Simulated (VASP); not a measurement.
# BeSn2S3 (C2/m) in VASP: single point with PBE

Aim: the single point of BeSn2S3 with PBE.

All numbers are computed with VASP 6.6.1; they aren't measurements. Logs are shortened: lines on timing, memory, paths and dates and some standing lists are left out, and cuts for length are marked.

## Step 1: The cell of the first run

The structure is monoclinic, space group C2/m (No. 12). Conventional cell: a = 6.094 Å, b = 6.100 Å, c = 7.838 Å, α = 90.00°, β = 94.33°, γ = 90.00°. Within 2.6 Å of Be (site symmetry 2/m) lie 2 S at 1.95 Å. Sn (site symmetry 2/m) has 2 S at 2.83 Å and 4 Sn at 3.05 Å within 3.7 Å. Within 3.7 Å of Sn (site symmetry 2/m) lie 2 S at 2.83 Å and 4 Sn at 3.05 Å. S (site symmetry m) has 1 Be at 1.95 Å and 1 S at 2.38 Å within 2.6 Å. S (site symmetry 2/m) has 2 S at 2.38 Å and 4 Be at 3.05 Å within 3.1 Å.

The cell was generated, and may not be a known phase.

## Step 2: Single point, PBE

File INCAR:

```
PREC     = Accurate       # precision mode
ENCUT    = 600            # plane-wave cutoff, eV
EDIFF    = 1E-6           # SCF threshold, eV
ISMEAR   = 0              # smearing method
SIGMA    = 0.15           # smearing width, eV
LREAL    = False          # projectors in reciprocal space
LASPH    = True           # aspherical terms in the spheres
NELM     = 120            # most SCF steps
ALGO     = Normal         # electronic algorithm
ISIF     = 2              # what is computed and relaxed
LWAVE    = False          # write WAVECAR
LCHARG   = False          # write CHGCAR
GGA      = PE             # functional
NBANDS   = 33             # bands
GGA_COMPAT= False
```

File KPOINTS:

```
Automatic mesh
0
Gamma
  3 3 2
```

File POSCAR:

```
BeSn2S3
1.0
    3.0453617429     -3.0500835127     -0.0985934520
    3.0453617429      3.0500835127     -0.0985934520
   -0.3389546814      0.0000000000      7.8305589777
Be Sn S
1 2 3
Direct
    0.5000000000      0.5000000000      0.5000000000
    0.0000000000      0.0000000000      0.0000000000
    0.5000000000      0.5000000000      0.0000000000
    0.7195024474      0.7195024474      0.6947354254
    0.2804975526      0.2804975526      0.3052645746
    0.0000000000      0.0000000000      0.5000000000
```

Potentials or basis: VASP PAW PBE potentials, release 64 (Be, Sn_d, S).

The run is started by

```console
cat potpaw_PBE.64/Be/POTCAR potpaw_PBE.64/Sn_d/POTCAR potpaw_PBE.64/S/POTCAR > POTCAR
mpirun -np 1 vasp_std > vasp.out
```

OUTCAR:

```text
PREC = Accurate
   ENCUT = 600
   EDIFF = 1E-6
   ISMEAR = 0
   LREAL = False
   LASPH = True
   NELM = 120
   ISIF = 2
   GGA = PE

 ion  position               nearest neighbor table
   1  0.500  0.500  0.500-   4 1.95   5 1.95
   2  0.000  0.000  0.000-   4 2.83   5 2.83   3 3.05   3 3.05   3 3.05   3 3.05
   3  0.500  0.500  0.000-   4 2.83   5 2.83   2 3.05   2 3.05   2 3.05   2 3.05
   4  0.720  0.720  0.695-   1 1.95   6 2.38   3 2.83   2 2.83
   5  0.280  0.280  0.305-   1 1.95   6 2.38   3 2.83   2 2.83
   6  0.000  0.000  0.500-   4 2.38   5 2.38

  LATTYP: Found a base centered monoclinic cell.
 ALAT       =     6.0939146085
 B/A-ratio  =     1.0010260099
 C/A-ratio  =     1.2861833597
 COS(beta)  =    -0.0755507304

  Lattice vectors:

 A1 = (   3.0453617429,  -3.0500835127,  -0.0985934520)
 A2 = (   3.0453617429,   3.0500835127,  -0.0985934520)
 A3 = (  -0.3389546814,   0.0000000000,   7.8305589777)

Analysis of symmetry for initial positions (statically):
=====================================================================
 Subroutine PRICEL returns:
 Original cell was already a primitive cell.

 Routine SETGRP: Setting up the symmetry group for a
 base centered monoclinic supercell.

 Subroutine GETGRP returns: Found  4 space group operations
 (whereof  4 operations were pure point group operations)
 out of a pool of  4 trial point group operations.

The static configuration has the point symmetry C_2h.

Analysis of symmetry for dynamics (positions and initial velocities):
=====================================================================
 Subroutine PRICEL returns:
 Original cell was already a primitive cell.

 Routine SETGRP: Setting up the symmetry group for a
 base centered monoclinic supercell.

 Subroutine GETGRP returns: Found  4 space group operations
 (whereof  4 operations were pure point group operations)
 out of a pool of  4 trial point group operations.

The dynamic configuration has the point symmetry C_2h.

 Subroutine INISYM returns: Found  4 space group operations
 (whereof  4 operations are pure point group operations),
 and found     1 'primitive' translations

----------------------------------------------------------------------------------------

                                     Primitive cell

  volume of cell :     145.2661

  direct lattice vectors                    reciprocal lattice vectors
     3.045361743 -3.050083513 -0.098593452     0.164414516 -0.163929938  0.007116870
     3.045361743  3.050083513 -0.098593452     0.164414516  0.163929938  0.007116870
    -0.338954681  0.000000000  7.830558978     0.004140239  0.000000000  0.127884019

  length of vectors
     4.311259474  4.311259474  7.837891565     0.232283894  0.232283894  0.127951022

  position of ions in fractional coordinates (direct lattice)
     0.500000000  0.500000000  0.500000000
     0.000000000  0.000000000  0.000000000
     0.500000000  0.500000000  0.000000000
     0.719502447  0.719502447  0.694735425
     0.280497553  0.280497553  0.305264575
     0.000000000  0.000000000  0.500000000

  ion indices of the primitive-cell ions
   primitive index   ion index
                 1           1
                 2           2
                 3           3
                 4           4
                 5           5
                 6           6

----------------------------------------------------------------------------------------

 KPOINTS: Automatic mesh

Automatic generation of k-mesh.
 Grid dimensions read from file:
 generate k-points for:    3    3    2

 Generating k-lattice:

  Cartesian coordinates                     Fractional coordinates (reciprocal lattice)
     0.054804839 -0.054643313  0.002372290     0.333333333 -0.000000000 -0.000000000
     0.054804839  0.054643313  0.002372290    -0.000000000  0.333333333 -0.000000000
     0.002070120  0.000000000  0.063942010     0.000000000  0.000000000  0.500000000

  Length of vectors
     0.077427965  0.077427965  0.063975511

  Shift w.r.t. Gamma in fractional coordinates (k-lattice)
     0.000000000  0.000000000  0.000000000

 Subroutine IBZKPT returns following result:
 ===========================================

 Found      8 irreducible k-points:

 Following reciprocal coordinates:
            Coordinates               Weight
  0.000000  0.000000  0.000000      1.000000
  0.333333  0.000000  0.000000      4.000000
  0.333333  0.333333  0.000000      2.000000
 -0.333333  0.333333  0.000000      2.000000
  0.000000  0.000000  0.500000      1.000000
  0.333333 -0.000000  0.500000      4.000000
  0.333333  0.333333  0.500000      2.000000
 -0.333333  0.333333  0.500000      2.000000
   k-points           NKPTS =      8   k-points in BZ     NKDIM =      8   number of bands    NBANDS=     33
   number of dos      NEDOS =    301   number of ions     NIONS =      6
   total plane-waves  NPLWV =  82944
   dimension x,y,z NGX =    36 NGY =   36 NGZ =   64
   dimension x,y,z NGXF=    72 NGYF=   72 NGZF=  128
   ions per type =               1   2   3
   NGX,Y,Z   is equivalent  to a cutoff of  13.88, 13.88, 13.57 a.u.
   NGXF,Y,Z  is equivalent  to a cutoff of  27.76, 27.76, 27.15 a.u.
 SYSTEM =  unknown system
   PREC   = accura    normal or accurate (medium, high low for compatibility)
   ISTART =      0    job   : 0-new  1-cont  2-samecut
   ICHARG =      2    charge: 1-file 2-atom 10-const
   ISPIN  =      1    spin polarized calculation?
   LNONCOLLINEAR =      F non collinear calculations
   LSORBIT =      F    spin-orbit coupling
   LASPH  =      T    aspherical Exc in radial PAW
   ENCUT  =  600.0 eV  44.10 Ry    6.64 a.u.   8.61  8.61 15.65*2*pi/ulx,y,z
   NELM   =    120;   NELMIN=  2; NELMDL= -5     # of ELM steps
   EDIFF  = 0.1E-05   stopping-criterion for ELM
   LREAL  =      F    real-space projection
   EDIFFG = 0.1E-04   stopping-criterion for IOM
   NSW    =      0    number of steps for IOM
   IBRION =     -1    ionic relax: 0-MD 1-quasi-New 2-CG
   NFREE  =      0    steps in history (QN), initial steepest desc. (CG)
   ISIF   =      2    stress and relaxation
   ISYM   =      2    0-nonsym 1-usesym 2-fastsym
   POTIM  = 0.5000    time-step for ionic-motion
   TEBEG  =    0.0;   TEEND  =   0.0 temperature during run
   PSTRESS=    0.0 pullay stress
   NELECT =      48.0000    total number of electrons
   NUPDOWN=      -1.0000    fix difference up-down
   EMIN   =  10.00;   EMAX   =-10.00  energy-range for DOS
   EFERMI =   0.00;   METHOD = LEGACY
   ISMEAR =     0;   SIGMA  =   0.15  broadening in eV -4-tet -1-fermi 0-gaus
   EFERMI_NEDOS =   21; number of points for ismear=-14 and -15
   IALGO  =     38    algorithm
   IMIX   =      4    mixing-type and parameters
     AMIX     =   0.40;   BMIX     =  1.00
     AMIX_MAG =   1.60;   BMIX_MAG =  1.00
  volume/ion in A,a.u.               =      24.21       163.38
  Fermi-wavevector in a.u.,A,eV,Ry     =   1.131793  2.138779 17.428466  1.280956
  Thomas-Fermi vector in A             =   2.268493
   LORBIT       =      0    0 simple, 1 ext, 2 COOP (PROOUT), +10 PAW based schemes
   GGA     = PE    functional components
   LHFCALC =     F    Hartree Fock is set to
   AEXX    =    0.0000 exact exchange contribution
   IVDW    =     0    specifies the selected vdW correction
   LEPSILON=     F    determine dielectric tensor
   LRPA    =     F    only Hartree local field effects (RPA)
 non-spin polarized calculation
 Gauss-broadening in eV      SIGMA  =   0.15
  energy-cutoff  :      600.00
  volume of cell :      145.27
 maximum number of plane-waves:      4858
 NGX is ok and might be reduce to    36

 number of electron      48.0000004 magnetization

 Free energy of the ion-electron system (eV)
  ---------------------------------------------------
  ext. energy  EPLUGINS =         0.00000000
  ---------------------------------------------------
  free energy    TOTEN  =       -23.05590549 eV

  energy without entropy =      -23.00937519  energy(sigma->0) =      -23.03264034

 E-fermi :   4.4867     XC(G=0):  -9.1097

 val. band max:        4.4741609735   @ k =  -0.3333   0.3333   0.5000
 cond. band min:       4.6147567523   @ k =   0.3333   0.0000   0.0000
 fundamental gap:      0.1405957788
 Fermi energy:         4.4866672483

 k-point     1 :       0.0000    0.0000    0.0000
  band No.  band energies     occupation
      1     -17.1938      2.00000
      2     -17.1440      2.00000
      3     -17.0587      2.00000
      4     -17.0513      2.00000
      5     -17.0195      2.00000
      6     -16.9255      2.00000
[... 25 lines left out ...]
     32       9.9220      0.00000
     33      10.1755      0.00000

 k-point     2 :       0.3333    0.0000    0.0000
  band No.  band energies     occupation
      1     -17.1113      2.00000
      2     -17.0833      2.00000
      3     -17.0395      2.00000
      4     -17.0159      2.00000
      5     -16.9643      2.00000
      6     -16.9534      2.00000
[... 25 lines left out ...]
     32       9.5538      0.00000
     33      10.0669      0.00000

 k-point     3 :       0.3333    0.3333    0.0000
  band No.  band energies     occupation
      1     -17.1478      2.00000
      2     -17.0690      2.00000
      3     -17.0594      2.00000
      4     -17.0490      2.00000
      5     -16.9378      2.00000
      6     -16.9224      2.00000
[... 25 lines left out ...]
     32      10.5622      0.00000
     33      11.3888      0.00000

 k-point     4 :      -0.3333    0.3333    0.0000
  band No.  band energies     occupation
      1     -17.1464      2.00000
      2     -17.1037      2.00000
      3     -17.0446      2.00000
      4     -17.0398      2.00000
      5     -16.9272      2.00000
      6     -16.9128      2.00000
[... 25 lines left out ...]
     32      10.3173      0.00000
     33      10.6747      0.00000

 k-point     5 :       0.0000    0.0000    0.5000
  band No.  band energies     occupation
      1     -17.1938      2.00000
      2     -17.1439      2.00000
      3     -17.0587      2.00000
      4     -17.0513      2.00000
      5     -17.0195      2.00000
      6     -16.9255      2.00000
[... 25 lines left out ...]
     32      10.2455      0.00000
     33      10.2720      0.00000

 k-point     6 :       0.3333   -0.0000    0.5000
  band No.  band energies     occupation
      1     -17.1113      2.00000
      2     -17.0833      2.00000
      3     -17.0395      2.00000
      4     -17.0159      2.00000
      5     -16.9643      2.00000
      6     -16.9534      2.00000
[... 25 lines left out ...]
     32       9.5838      0.00000
     33      10.5596      0.00000

 k-point     7 :       0.3333    0.3333    0.5000
  band No.  band energies     occupation
      1     -17.1478      2.00000
      2     -17.0690      2.00000
      3     -17.0594      2.00000
      4     -17.0490      2.00000
      5     -16.9377      2.00000
      6     -16.9224      2.00000
[... 25 lines left out ...]
     32      10.6436      0.00000
     33      10.9420      0.00000

 k-point     8 :      -0.3333    0.3333    0.5000
  band No.  band energies     occupation
      1     -17.1464      2.00000
      2     -17.1037      2.00000
      3     -17.0446      2.00000
      4     -17.0398      2.00000
      5     -16.9272      2.00000
      6     -16.9128      2.00000
[... 25 lines left out ...]
     32      10.4784      0.00000
     33      11.8982      0.00000

------------------------ aborting loop because EDIFF is reached ----------------------------------------

  FORCE on cell =-STRESS in cart. coord.  units (eV):
  Direction    XX          YY          ZZ          XY          YZ          ZX
  --------------------------------------------------------------------------------------
  -------------------------------------------------------------------------------------
  Total       -0.2187955     -0.0539095      0.1384172      0.0000000      0.0000000     -0.0785591
  in kB       -2.4131513     -0.5945815      1.5266393      0.0000000      0.0000000     -0.8664481
  external PRESSURE =      -0.4936978 kB  Pullay stress =       0.0000000 kB

 VOLUME and BASIS-vectors are now :
 -----------------------------------------------------------------------------
  energy-cutoff  :      600.00
  volume of cell :      145.27
      direct lattice vectors                 reciprocal lattice vectors
     3.045361743 -3.050083513 -0.098593452     0.164414516 -0.163929938  0.007116870
     3.045361743  3.050083513 -0.098593452     0.164414516  0.163929938  0.007116870
    -0.338954681  0.000000000  7.830558978     0.004140239  0.000000000  0.127884019

 POSITION                                       TOTAL-FORCE (eV/Angst)
 -----------------------------------------------------------------------------------
      2.87588      0.00000      3.81669        -0.000000     -0.000000      0.000000
      0.00000      0.00000      0.00000         0.000000     -0.000000      0.000000
      3.04536      0.00000     -0.09859         0.000000      0.000000      0.000000
      4.14681      0.00000      5.29829        -0.052795     -0.000000     -0.048508
      1.60496      0.00000      2.33508         0.052795     -0.000000      0.048508
     -0.16948      0.00000      3.91528        -0.000000     -0.000000      0.000000
 -----------------------------------------------------------------------------------
    total drift:                                0.000000      0.000000     -0.000000

  FREE ENERGIE OF THE ION-ELECTRON SYSTEM (eV)
  ---------------------------------------------------
  free  energy   TOTEN  =       -23.0559054858 eV

  energy  without entropy=      -23.0093751870  energy(sigma->0) =      -23.03264034
```

It used 58 s of CPU time on 1 thread of Intel Xeon 8481C (shared host).

What came out:

- Free energy: -23.0559 eV
- Pressure: 0.0 GPa
- Largest force: 0.072 eV/Å
- Band gap on the k mesh: zero (bands 24 and 25 overlap by 1.20 eV)

Forces in eV/Å, atoms in the order of the input:
```
Be   0.000  0.000  0.000
Sn   0.000  0.000  0.000
Sn   0.000  0.000  0.000
S   -0.053  0.000 -0.049
S    0.053  0.000  0.049
S    0.000  0.000  0.000
```

Levels at points of the mesh, in eV from the Fermi level:
```tsv
k point	band 22	band 23	band 24	band 25	band 26	band 27
(0.00, 0.00, 0.00)	-1.68	-0.97	-0.62	-0.45	0.98	2.56
(0.00, 0.00, 0.50)	-1.67	-1.47	-1.26	-1.07	1.61	2.81
```

Caveat: the k points lie up to 0.49 Å⁻¹ apart, too coarse for converged energies and pressures of a metal; spin-orbit coupling is left out, which moves the levels of the heavy elements.

The gap in the log of VASP goes by the Fermi energy; the results here count the filled bands.